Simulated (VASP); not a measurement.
Write the native input for VASP 6.6.1 that does the following.

- Task: electric field gradients
- Functional: RPBE
- Potentials or basis: VASP PAW PBE potentials, release 64 (B, H, N, O)
- Cutoff: 520 eV
- k mesh: 4 × 4 × 3, shifted
- Occupations: fermi-dirac, width 0.02 eV
- Spin: no spin polarisation
- Dipole correction: no
- Further INCAR settings: LREAL = Auto; ALGO = Normal; EDIFF = 1e-08; NBANDS = 128

The structure of B3H4NO5 lies in POSCAR:

```
B3H4NO5
1.0
    4.8818491284     -4.4032878400      0.0000000000
    4.8818491284      4.4032878400      0.0000000000
   -2.1575428370      0.0000000000      8.9797470284
B H N O
12 16 4 20
Direct
    0.7941794800      0.7976872200      0.2673000200
    0.2023127800      0.2058205200      0.2326999800
    0.2058205200      0.2023127800      0.7326999800
    0.7976872200      0.7941794800      0.7673000200
    0.4316838900      0.9222131200      0.3188203600
    0.0777868800      0.5683161100      0.1811796400
    0.5683161100      0.0777868800      0.6811796400
    0.9222131200      0.4316838900      0.8188203600
    0.1131968100      0.0329723200      0.4331365300
    0.9670276800      0.8868031900      0.0668634700
    0.8868031900      0.9670276800      0.5668634700
    0.0329723200      0.1131968100      0.9331365300
    0.6394490000      0.1455764300      0.1092030800
    0.8544235700      0.3605510000      0.3907969200
    0.3605510000      0.8544235700      0.8907969200
    0.1455764300      0.6394490000      0.6092030800
    0.6786386300      0.3091599200      0.9978943600
    0.6908400800      0.3213613700      0.5021056400
    0.3213613700      0.6908400800      0.0021056400
    0.3091599200      0.6786386300      0.4978943600
    0.5040134400      0.3763222100      0.1226128400
    0.6236777900      0.4959865600      0.3773871600
    0.4959865600      0.6236777900      0.8773871600
    0.3763222100      0.5040134400      0.6226128400
    0.4471411500      0.2009514300      0.9749181300
    0.7990485700      0.5528588500      0.5250818700
    0.5528588500      0.7990485700      0.0250818700
    0.2009514300      0.4471411500      0.4749181300
    0.5692788200      0.2622399800      0.0510857000
    0.7377600200      0.4307211800      0.4489143000
    0.4307211800      0.7377600200      0.9489143000
    0.2622399800      0.5692788200      0.5510857000
    0.9091397000      0.9265743400      0.4037448400
    0.0734256600      0.0908603000      0.0962551600
    0.0908603000      0.0734256600      0.5962551600
    0.9265743400      0.9091397000      0.9037448400
    0.7886748700      0.8987948400      0.1371991600
    0.1012051600      0.2113251300      0.3628008400
    0.2113251300      0.1012051600      0.8628008400
    0.8987948400      0.7886748700      0.6371991600
    0.4065404200      0.0939207900      0.2523015200
    0.9060792100      0.5934595800      0.2476984800
    0.5934595800      0.9060792100      0.7476984800
    0.0939207900      0.4065404200      0.7523015200
    0.5910328400      0.7742389400      0.3007218600
    0.2257610600      0.4089671600      0.1992781400
    0.4089671600      0.2257610600      0.6992781400
    0.7742389400      0.5910328400      0.8007218600
    0.2894422600      0.8892491300      0.4053058900
    0.1107508700      0.7105577400      0.0946941100
    0.7105577400      0.1107508700      0.5946941100
    0.8892491300      0.2894422600      0.9053058900
```

One way to write it, as run:

INCAR

```
PREC = Accurate
ENCUT = 520
EDIFF = 1E-8
ISMEAR = -1
SIGMA = 0.02
LREAL = Auto
LASPH = True
NELM = 80
ALGO = Normal
ISIF = 2
LWAVE = False
LCHARG = False
GGA = RP
LEFG = True
NBANDS = 128
LUSENCCL = False
```

KPOINTS

```
Automatic mesh
0
Gamma
  4 4 3
  0.5 0.5 0.5
```

Potentials or basis: VASP PAW PBE potentials, release 64 (B, H, N, O).

Command:

```bash
$ cat potpaw_PBE.64/B/POTCAR potpaw_PBE.64/H/POTCAR potpaw_PBE.64/N/POTCAR potpaw_PBE.64/O/POTCAR > POTCAR
$ mpirun -np 1 vasp_std > vasp.out
```

Results of the run:

- Pressure: 8.4 GPa
- Largest force: 0.464 eV/Å
- Band gap on the k mesh: 6.42 eV
- Largest electric field gradient by atom: B +7.2, +31.1, +9.5 (each value once); H +26.7, +26.0, +32.7, +26.6 (each value once); N +9.6; O -121.7, +90.2, +82.9, +91.6, +83.7 (each value once) V/Å²

Caveat: the cell stands under pressure; without QUAD_EFG the Cq values of the log hold for a quadrupole moment of 1 mb, not for the nuclei; the PAW data sets were made with another functional, which shifts forces and pressure a little; a shifted mesh leaves out Γ, where band edges can lie.

Run time: 6.7 min on 1 × NVIDIA H100 80GB with 1 thread of Intel(R) Xeon(R) Platinum 8481C CPU @ 2.70GHz (Sapphire Rapids) (shared host), peak memory 1.7 GiB.
